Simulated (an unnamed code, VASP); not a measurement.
# Two plane-wave programs on ZrInF3

```xyz
5
Lattice="4.1117 0.0000 0.0000 0.0000 4.1117 0.0000 0.0000 0.0000 6.6913" Properties=species:S:1:pos:R:3 pbc="T T T"
Zr    0.0000    0.0000    0.0144
In    2.0559    2.0559    2.1818
F     0.0000    2.0559    6.3360
F     2.0559    0.0000    6.3360
F     0.0000    0.0000    4.7621
```

Alike in both runs: functional PBE; k mesh 10 × 10 × 6; occupations gaussian, width 0.1 eV; no spin polarisation.

The unnamed code relaxed the structure, and its values are those at the end. VASP's run is a single point on that final structure, the one shown.

```csv
,VASP,unnamed code
version,VASP 6.6.1,unnamed code
potentials or method,"VASP PAW PBE potentials, release 64 (Zr_sv, In_d, F)","scalar-relativistic, plane waves, PAW"
plane-wave cutoff (eV),520,420
valence electrons in the cell,46,46
```

|  | VASP | unnamed code | unnamed code less VASP |
| --- | --- | --- | --- |
| gap on the k mesh at the Fermi level (eV) | none | none | - |
| pressure (GPa) | 0.1 | 0.0 | -0.08 |
| rms of the force components (eV/Å) | 0.049 | 0.002 | -0.0474 |

A gap of «none» marks a metal or a gap that the smearing closes.

Run times:

- unnamed code: 15 min of wall time on 1 thread of an Arm Neoverse N1, started by `dft run input.yaml --threads 1 --pin off --max-ram 2560MiB --backend cpu --events-out ev --progress --plain --runs-dir out`.

Each run was timed once on a host shared with other jobs, which can slow it. The unnamed code's time covers its whole relaxation, of 16 steps. The unnamed code was a development build.
